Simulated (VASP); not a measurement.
# HfSi3O2 (R-3m) in VASP: further runs, part 2 of 2

VASP 6.6.1.

**3. Single point, PBE**

This run uses another cell than the first one, of 15.63 Å³/atom.

INCAR reads:

```
PREC = Accurate
ENCUT = 600
EDIFF = 1E-6
ISMEAR = 0
SIGMA = 0.2
LREAL = F
LASPH = T
NELM = 120
ALGO = Normal
ISIF = 2
LWAVE = F
LCHARG = F
GGA = PE
NBANDS = 26
GGA_COMPAT = F
```

KPOINTS reads:

```
Automatic mesh
0
Gamma
  4 4 4
```

POSCAR reads:

```
HfSi3O2
1.0
    2.4412510171      1.4094569301      4.5421393175
   -2.4412510171      1.4094569301      4.5421393175
    0.0000000000     -2.8189138656      4.5421393158
Hf Si O
1 3 2
Direct
    0.5000000000      0.5000000000      0.5000000000
    0.0000000000      0.5000000000      0.5000000000
    0.5000000000      0.0000000000      0.5000000000
    0.5000000000      0.5000000000      0.0000000000
    0.7757221882      0.7757221882      0.7757221882
    0.2242778118      0.2242778118      0.2242778118
```

Potentials or basis: VASP PAW PBE potentials, release 64 (Hf_pv, Si, O).

Command:

```
$ cat potpaw_PBE.64/Hf_pv/POTCAR potpaw_PBE.64/Si/POTCAR potpaw_PBE.64/O/POTCAR > POTCAR
$ mpirun -np 1 vasp_std > vasp.out
```

OUTCAR:

```text
PREC = Accurate
   ENCUT = 600
   EDIFF = 1E-6
   ISMEAR = 0
   LREAL = F
   LASPH = T
   NELM = 120
   ISIF = 2
   GGA = PE

 ion  position               nearest neighbor table
   1  0.500  0.500  0.500-   4 2.67   4 2.67   2 2.67   3 2.67   3 2.67   2 2.67
   2  0.000  0.500  0.500-   5 2.05   6 2.05   3 2.44   3 2.44   4 2.44   4 2.44   1 2.67   1 2.67

   3  0.500  0.000  0.500-   5 2.05   6 2.05   2 2.44   2 2.44   4 2.44   4 2.44   1 2.67   1 2.67

   4  0.500  0.500  0.000-   5 2.05   6 2.05   2 2.44   3 2.44   3 2.44   2 2.44   1 2.67   1 2.67

   5  0.776  0.776  0.776-   2 2.05   3 2.05   4 2.05
   6  0.224  0.224  0.224-   2 2.05   3 2.05   4 2.05

  LATTYP: Found a trigonal (rhomboedric) cell.
 ALAT       =     5.3457744945
 COS(alpha) =     0.5829063279

  Lattice vectors:

 A1 = (   2.4412510171,   1.4094569301,   4.5421393175)
 A2 = (  -2.4412510171,   1.4094569301,   4.5421393175)
 A3 = (   0.0000000000,  -2.8189138656,   4.5421393158)

[... 169 lines left out ...]
  energy without entropy =      -38.33219803  energy(sigma->0) =      -38.34824242

 E-fermi :   6.1128     XC(G=0): -10.1890

 val. band max:        5.9558280382   @ k =   0.5000   0.2500   0.0000
 cond. band min:       6.1627637585   @ k =  -0.2500   0.2500   0.2500
 fundamental gap:      0.2069357203
 Fermi energy:         6.1128417793

 k-point     1 :       0.0000    0.0000    0.0000
  band No.  band energies     occupation
      1     -25.9780      2.00000
      2     -25.9780      2.00000
      3     -25.6281      2.00000
      4     -14.0058      2.00000
      5     -13.4628      2.00000
      6      -4.9326      2.00000
[... 366 lines left out ...]
     25      11.6268      0.00000
     26      11.6268      0.00000

------------------------ aborting loop because EDIFF is reached ----------------------------------------

  FORCE on cell =-STRESS in cart. coord.  units (eV):
  Direction    XX          YY          ZZ          XY          YZ          ZX
  --------------------------------------------------------------------------------------
  -------------------------------------------------------------------------------------
  Total       -0.1396439     -0.1396439      0.3117385      0.0000000     -0.0000000      0.0000000
  in kB       -2.3859244     -2.3859244      5.3262930      0.0000000     -0.0000000      0.0000000
  external PRESSURE =       0.1848147 kB  Pullay stress =       0.0000000 kB

 VOLUME and BASIS-vectors are now :
 -----------------------------------------------------------------------------
  energy-cutoff  :      600.00
  volume of cell :       93.77
      direct lattice vectors                 reciprocal lattice vectors
     2.441251017  1.409456930  4.542139318     0.204813023  0.118248854  0.073386858
    -2.441251017  1.409456930  4.542139318    -0.204813023  0.118248854  0.073386858
     0.000000000 -2.818913866  4.542139316     0.000000000 -0.236497708  0.073386858

 POSITION                                       TOTAL-FORCE (eV/Angst)
 -----------------------------------------------------------------------------------
      0.00000     -0.00000      6.81321         0.000000     -0.000000      0.000000
     -1.22063     -0.70473      4.54214         0.000000     -0.000000      0.000000
      1.22063     -0.70473      4.54214         0.000000     -0.000000      0.000000
      0.00000      1.40946      4.54214         0.000000     -0.000000     -0.000000
      0.00000     -0.00000     10.57031         0.000000     -0.000000      0.049585
      0.00000     -0.00000      3.05610         0.000000      0.000000     -0.049585
 -----------------------------------------------------------------------------------
    total drift:                                0.000000      0.000000     -0.000000

  FREE ENERGIE OF THE ION-ELECTRON SYSTEM (eV)
  ---------------------------------------------------
  free  energy   TOTEN  =       -38.3642868100 eV

  energy  without entropy=      -38.3321980316  energy(sigma->0) =      -38.34824242
```

OSZICAR:

```text
N       E                     dE             d eps       ncg     rms          rms(c)
DAV:   1     0.154390407825E+03    0.15439E+03   -0.18374E+04   676   0.134E+03
DAV:   2    -0.298420970613E+02   -0.18423E+03   -0.17493E+03   822   0.268E+02
DAV:   3    -0.422338173582E+02   -0.12392E+02   -0.12225E+02   886   0.611E+01
DAV:   4    -0.424236862638E+02   -0.18987E+00   -0.18941E+00   830   0.847E+00
DAV:   5    -0.424265144066E+02   -0.28281E-02   -0.28274E-02   846   0.101E+00    0.372E+01
DAV:   6    -0.388061455583E+02    0.36204E+01   -0.12241E+01   728   0.227E+01    0.287E+01
DAV:   7    -0.384355218250E+02    0.37062E+00   -0.20528E+00   806   0.102E+01    0.184E+01
DAV:   8    -0.384035825261E+02    0.31939E-01   -0.71081E-01   800   0.425E+00    0.348E+00
DAV:   9    -0.383653861525E+02    0.38196E-01   -0.23244E-01   734   0.237E+00    0.221E+00
DAV:  10    -0.383646611861E+02    0.72497E-03   -0.16056E-02   768   0.697E-01    0.880E-01
DAV:  11    -0.383641729979E+02    0.48819E-03   -0.48859E-03   824   0.403E-01    0.678E-01
DAV:  12    -0.383643161622E+02   -0.14316E-03   -0.81944E-04   868   0.169E-01    0.102E-01
DAV:  13    -0.383642908551E+02    0.25307E-04   -0.80184E-05   832   0.513E-02    0.434E-02
DAV:  14    -0.383642866773E+02    0.41778E-05   -0.41373E-05   806   0.384E-02    0.819E-03
DAV:  15    -0.383642868100E+02   -0.13272E-06   -0.29861E-06   780   0.101E-02
   1 F= -.38364287E+02 E0= -.38348242E+02  d E =-.320888E-01
```

stdout:

```text
POSCAR found type information on POSCAR HfSiO
 POSCAR found :  3 types and       6 ions
 scaLAPACK will be used
 LDA part: xc-table for (Slater+PW92), standard interpolation
 POSCAR, INCAR and KPOINTS ok, starting setup
 FFT: planning ... GRIDC
 FFT: planning ... GRID_SOFT
 FFT: planning ... GRID
 WAVECAR not read
 entering main loop
```

Run time: 49 s. Hardware: 1 thread of Intel Xeon 8481C, shared host; peak memory 0.34 GiB.

What came out:

```yaml
Free_energy: -38.3643 eV
Pressure: 0.0 GPa
Largest_force: 0.050 eV/Å
Band_gap_on_the_k_mesh: zero (bands 17 and 18 overlap by 1.29 eV)
```

Forces on the atoms (eV/Å):
```
Hf   0.000  0.000  0.000
Si   0.000  0.000  0.000
Si   0.000  0.000  0.000
Si   0.000  0.000  0.000
O    0.000  0.000  0.050
O    0.000  0.000 -0.050
```

Caveat: the k points lie up to 0.39 Å⁻¹ apart, too coarse for converged energies and pressures of a metal; spin-orbit coupling is left out, which moves the levels of the heavy elements.

The gap in the log of VASP goes by the Fermi energy; the results here count the filled bands.